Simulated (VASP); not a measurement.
Runs of VASP 6.6.1 on ZnF2. Symmetry: Fm-3m, No. 225, cubic system. The conventional cell has a = 4.985 Å, b = 4.985 Å, c = 4.985 Å, α = 90.00°, β = 90.00°, γ = 90.00°. Zn (site symmetry m-3m) has 8 F at 2.16 Å within 2.9 Å. Within 2.9 Å of F (site symmetry -43m) lie 4 Zn at 2.16 Å and 6 F at 2.49 Å. 

```tsv
level	potentials or basis	k mesh	cutoff (eV)	gap on the mesh (eV)	pressure (GPa)
r2SCAN	VASP PAW PBE potentials, release 64 (Zn, F)	4 × 4 × 4	660	4.26	0.3
PBE	VASP PAW PBE potentials, release 64 (Zn, F)	4 × 4 × 4	600	3.51	7.7
LDA	VASP PAW LDA potentials, release 64 (Zn, F)	6 × 6 × 6	600	3.32	(a)
PBE	VASP PAW PBE potentials, release 64 (Zn, F)	6 × 6 × 6	600	3.54	7.5
r2SCAN	VASP PAW PBE potentials, release 64 (Zn, F)	6 × 6 × 6	660	4.28	0.3
PBE	VASP PAW PBE potentials, release 64 (Zn, F)	10 × 10 × 10	600	3.52	7.5
PBEsol	VASP PAW PBE potentials, release 64 (Zn, F)	4 × 4 × 4	600	(b)	0.8
```

Alike in all rows: task single point; no spin polarisation; cell as given; smearing gaussian 0.01 eV.

Fill in the values left out.

(a) -5.9; (b) 3.36.

Caveats: some runs use coarse meshes; the PAW data sets were made with another functional, which shifts forces and pressure a little (some runs).

A k mesh can miss the band edges.

Wall time of the runs with 3 atoms in the input: PBEsol single point, 15 s; LDA single point, 19 s; PBE single point (3 runs), 15 to 62 s each; r2SCAN single point (2 runs), 89 s to 2.1 min each. They ran on one MPI rank of Intel Xeon 8259CL. Launch command: `mpirun -np 1 vasp_std > vasp.out`. This isn't a like-for-like benchmark. The hosts were shared, so the times are rough.
